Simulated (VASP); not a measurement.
W2CN4: single point with PBE

The system is W2CN4.

```
CELL_PARAMETERS angstrom
-2.46653 2.46653 2.68647
2.46653 -2.46653 2.68647
2.46653 2.46653 -2.68647
ATOMIC_POSITIONS crystal
W 0.25000 0.75000 0.50000
W 0.75000 0.25000 0.50000
C 0.00000 0.00000 0.00000
N 0.22790 0.77210 0.00000
N 0.77210 0.22790 0.00000
N 0.77210 0.77210 0.54419
N 0.22790 0.22790 0.45581
```

The cell was generated, and may not be a known phase.

- Program: VASP 6.6.1
- Task: single point
- Functional: PBE
- Potentials or basis: VASP PAW PBE potentials, release 64 (W_sv, C, N)
- Cutoff: 600 eV
- k mesh: 3 × 3 × 3
- Occupations: gaussian, width 0.15 eV
- Spin: no spin polarisation
- Dipole correction: no
- Further INCAR settings: ALGO = Normal; EDIFF = 1e-06; NBANDS = 35

```json
{
 "Pressure": "1.0 GPa",
 "Largest force": "0.007 eV/Å",
 "Band gap on the k mesh": "zero (bands 26 and 27 overlap by 0.25 eV)"
}
```

Forces on the atoms (eV/Å):
```
W    0.000  0.000  0.000
W    0.000  0.000  0.000
C    0.000  0.000  0.000
N   -0.005  0.005  0.000
N    0.005 -0.005  0.000
N   -0.005 -0.005  0.000
N    0.005  0.005  0.000
```

Stress tensor (GPa, compression positive):
```
0.84 0.00 0.00
0.00 0.84 0.00
0.00 0.00 1.38
```

Levels at points of the mesh, in eV from the Fermi level:
| k point | band 23 | band 24 | band 25 | band 26 | band 27 | band 28 | band 29 | band 30 |
| --- | --- | --- | --- | --- | --- | --- | --- | --- |
| (0.00, 0.00, 0.00) | -0.53 | -0.51 | -0.27 | -0.12 | 0.02 | 0.88 | 1.32 | 1.32 |

It took 27 s on 1 thread of Intel Xeon 8481C (shared host), peak memory 0.21 GiB.

Caveat: the k points lie up to 0.58 Å⁻¹ apart; spin-orbit coupling is left out, which moves the levels of the heavy elements.
